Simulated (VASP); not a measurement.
A run of VASP 6.6.1 is set up as follows.

The input POSCAR:

```
MgIn2N2
1.0
    1.6169122895      0.9335247456      7.5273176530
   -1.6169122895      0.9335247456      7.5273176530
    0.0000000000     -1.8670494912      7.5273176530
Mg In N
1 2 2
Direct
    0.0000000000      0.0000000000      0.0000000000
    0.4396942493      0.4396942493      0.4396942493
    0.5603057507      0.5603057507      0.5603057507
    0.2775039113      0.2775039113      0.2775039113
    0.7224960887      0.7224960887      0.7224960887
```

INCAR.step1

```
SYSTEM = MgIn2N2
PREC     = Accurate       ! precision mode
ENCUT    = 520            ! plane-wave cutoff, eV
ISMEAR   = 0              ! smearing method
SIGMA    = 0.01           ! smearing width, eV
LREAL    = .False.        ! projectors in reciprocal space
LASPH    = .True.         ! aspherical terms in the spheres
NELM     = 80             ! most SCF steps
NBANDS   = 27             ! bands
GGA      = PE             ! functional
ALGO     = Normal         ! electronic algorithm
EDIFF    = 1E-4           ! SCF threshold, eV
LWAVE    = .True.         ! write WAVECAR
LCHARG   = .False.        ! write CHGCAR
```

The input INCAR.step2:

```
SYSTEM = MgIn2N2
PREC     = Accurate       ! precision mode
ENCUT    = 520            ! plane-wave cutoff, eV
EDIFF    = 1E-7           ! SCF threshold, eV
ISMEAR   = 0              ! smearing method
SIGMA    = 0.01           ! smearing width, eV
LREAL    = .False.        ! projectors in reciprocal space
LASPH    = .True.         ! aspherical terms in the spheres
NELM     = 80             ! most SCF steps
ALGO     = Normal         ! electronic algorithm
ISIF     = 2              ! what is computed and relaxed
LWAVE    = .False.        ! write WAVECAR
LCHARG   = .False.        ! write CHGCAR
METAGGA  = R2SCAN         ! meta-GGA
LMIXTAU  = .True.       
NBANDS   = 27             ! bands
ISTART   = 1
```

File KPOINTS:

```
regular mesh
0
Gamma
  10 10 10
  0 0 0
```

Potentials or basis: VASP PAW PBE potentials, release 64 (Mg, In_d, N).

The run is started by

```console
$ cat potpaw_PBE.64/Mg/POTCAR potpaw_PBE.64/In_d/POTCAR potpaw_PBE.64/N/POTCAR > POTCAR
$ cp INCAR.step1 INCAR
$ mpirun -np 1 vasp_std > vasp.out
$ cp INCAR.step2 INCAR
$ mpirun -np 1 vasp_std > vasp.out
```

(1) Estimate the band gap on the k mesh.

(2) Estimate the largest force.

(3) What does it give for the pressure?

Results:

(1) 0.93 eV (least direct gap 1.01 eV).

(2) 0.074 eV/Å.

(3) 8.8 GPa.

Caveat: the cell differs from its parent crystal (strain -2.2%); the cell stands under pressure; the PAW data sets were made with another functional, which shifts forces and pressure a little; spin-orbit coupling is left out, which moves the levels of the heavy elements.

Cost: the r2SCAN single point behind this (5 atoms in its input) took 49 min on one MPI rank of Intel Xeon 6975P-C (Granite Rapids). The host was shared, so the time is rough.
